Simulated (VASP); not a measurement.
Crystal: Cs3Pr.

```xyz
4
Lattice="-3.7122 3.7122 3.7122 3.7122 -3.7122 3.7122 3.7122 3.7122 -3.7122" Properties=species:S:1:pos:R:3 pbc="T T T"
Cs    3.7122    0.0000    0.0000
Cs    0.0000    3.7122    0.0000
Cs    0.0000    0.0000    3.7122
Pr    0.0000    0.0000    0.0000
```

The cell was generated, and may not be a known phase.

| Property | Result |
| --- | --- |
| Program | VASP 6.6.1 |
| Task | relaxation of cell and atoms |
| Functional | PBE |
| Potentials or basis | VASP PAW PBE potentials, release 64 (Cs_sv, Pr_3), 4f in core |
| Cutoff | 500 eV |
| k mesh | 4 × 4 × 4 |
| Occupations | gaussian, width 0.2 eV |
| Spin | no spin polarisation |

At the start: pressure 2.2 GPa; volume 51.15 Å³/atom.

How do energy, volume and symmetry change on relaxing?

Over 4 steps the energy falls by 129.2 meV/atom and the volume is 75.36 Å³/atom (+47.3 %); space group Im-3m (No. 229, to 0.1 Å) before and after.

Step by step:
```
step  energy change (eV)  largest force (eV/Å)  pressure (GPa)  volume (Å³)
   1              0.0000                0.0000            2.19       204.62
   2             -0.2376                0.0000            1.40       226.06
   3             -0.5005                0.0000            0.24       284.02
   4             -0.5168                0.0000            0.07       301.45
```

Final structure:
```xyz
4
Lattice="-4.2239 4.2239 4.2239 4.2239 -4.2239 4.2239 4.2239 4.2239 -4.2239" Properties=species:S:1:pos:R:3 pbc="T T T"
Cs    4.2239    0.0000    0.0000
Cs    4.2239    0.0000    4.2239
Cs    0.0000    0.0000    4.2239
Pr   -4.2239    4.2239    4.2239
```

Caveat: the volume moved by over 15 % at a fixed basis, so the end points are rough.

The PBE cell relaxation behind this (4 atoms in its input) needed 3.3 min of wall time on one MPI rank of Intel Xeon Platinum 8488C (Sapphire Rapids). Launch command: `mpirun -np 1 vasp_std > vasp.out`. The host was shared with other jobs, which can slow a run.
